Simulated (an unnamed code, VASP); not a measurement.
**TaN in VASP and in the unnamed code**

The input INCAR:

```
SYSTEM = TaN
ALGO = Normal
DIPOL = 0.5 0.5 0.491
EDIFF = 1E-7
ENCUT = 520
GGA = PS
IDIPOL = 3
ISIF = 2
ISMEAR = 0
LASPH = .TRUE.
LCHARG = .FALSE.
LDIPOL = .TRUE.
LREAL = Auto
LWAVE = .FALSE.
NBANDS = 78
NELM = 80
PREC = Accurate
SIGMA = 0.1
```

KPOINTS

```
k-points
0
G
  12 6 1
  0 0 0
```

POSCAR

```
TaN
1.0
    2.8894657411      0.0000000000      0.0000000000
    0.0000000000      5.8607958163      0.0000000000
    0.0000000000      0.0000000000     24.1752860290
Ta N
8 8
Direct
    0.5000000000      0.0000000000      0.3102341784
    0.5000000000      0.5000000000      0.3102341784
    0.0000000000      0.0000000000      0.4137428084
    0.0000000000      0.5000000000      0.4137428084
    0.5000000000      0.0000000000      0.5172514383
    0.5000000000      0.5000000000      0.5172514383
    0.0000000000      0.0000000000      0.6207600683
    0.0000000000      0.5000000000      0.6207600683
    0.0000000000      0.7500000000      0.3447370551
    0.5000000000      0.2500000000      0.3792399317
    0.5000000000      0.7500000000      0.4482456850
    0.0000000000      0.2500000000      0.4827485617
    0.0000000000      0.7500000000      0.5517543150
    0.5000000000      0.2500000000      0.5862571916
    0.5000000000      0.7500000000      0.6552629449
    0.0000000000      0.2500000000      0.6897658216
```

Input for the unnamed code:

```yaml
crystal:
  lattice:
    - [2.8894657411, 0.0, 0.0]
    - [0.0, 5.8607958163, 0.0]
    - [0.0, 0.0, 24.175286029]
  atoms:
    - { symbol: Ta, position: [0.5, 0.0, 0.3102341784] }
    - { symbol: Ta, position: [0.5, 0.5, 0.3102341784] }
    - { symbol: "N", position: [0.0, 0.75, 0.3447370551] }
    - { symbol: "N", position: [0.5, 0.25, 0.3792399317] }
    - { symbol: Ta, position: [0.0, 0.0, 0.4137428084] }
    - { symbol: Ta, position: [0.0, 0.5, 0.4137428084] }
    - { symbol: "N", position: [0.5, 0.75, 0.448245685] }
    - { symbol: "N", position: [0.0, 0.25, 0.4827485617] }
    - { symbol: Ta, position: [0.5, 0.0, 0.5172514383] }
    - { symbol: Ta, position: [0.5, 0.5, 0.5172514383] }
    - { symbol: "N", position: [0.0, 0.75, 0.551754315] }
    - { symbol: "N", position: [0.5, 0.25, 0.5862571916] }
    - { symbol: Ta, position: [0.0, 0.0, 0.6207600683] }
    - { symbol: Ta, position: [0.0, 0.5, 0.6207600683] }
    - { symbol: "N", position: [0.5, 0.75, 0.6552629449] }
    - { symbol: "N", position: [0.0, 0.25, 0.6897658216] }
basis:
  ecutwfc: 420
kpoints:
  mp_grid: { grid: [12, 6, 1] }
hamiltonian:
  xc: pbesol
scf:
  occupations: { method: gaussian, width: 0.1 }
output:
  forces: true
  stress: true
  eigenvalues: true
  write_density: true
  write_potential: true
  elf: true
  volumetric_format: npy
efield:
  axis: 3
  dipole_correction: true
  ramp_width: 0.04
```

Alike in both runs: task single point; functional PBEsol; k mesh 12 × 6 × 1; occupations gaussian, width 0.1 eV; no spin polarisation.

|  | VASP | unnamed code |
| --- | --- | --- |
| version | VASP 6.6.1 | unnamed code |
| potentials or method | VASP PAW PBE potentials, release 64 (Ta_pv, N) | scalar-relativistic, plane waves, PAW |
| plane-wave cutoff (eV) | 520 | 420 |
| valence electrons in the cell | 128 | 144 |

|  | VASP | unnamed code | unnamed code less VASP |
| --- | --- | --- | --- |
| gap on the k mesh at the Fermi level (eV) | none | none | - |
| rms of the force components (eV/Å) | 1.277 | 1.281 | +0.0043 |

VASP's potentials were made for PBE, not for PBEsol. A gap of «none» marks a metal or a gap that the smearing closes. VASP's potentials hold 128 valence electrons a cell and the unnamed code's 144, so a difference there can come from the potentials and not from the codes. The unnamed code's warnings: xc potential rough in thin density.

Spin-orbit coupling is off throughout.

Time and hardware:

|  | VASP | unnamed code |
| --- | --- | --- |
| wall time | not given | 42 s |
| run on | 1 core | 2 threads |
| processor | Intel Xeon 6975P-C (Granite Rapids) | Intel Xeon 6975P-C (Granite Rapids) |
| launch command | `mpirun -np 1 vasp_std > vasp.out` | `dft run input.yaml --threads 2 --pin off --max-ram 5120MiB --backend cpu --events-out ev --progress --plain --runs-dir out` |

Each run was timed once on a host shared with other jobs, which can slow it. A time includes anything else that the run computed. The unnamed code was a development build.
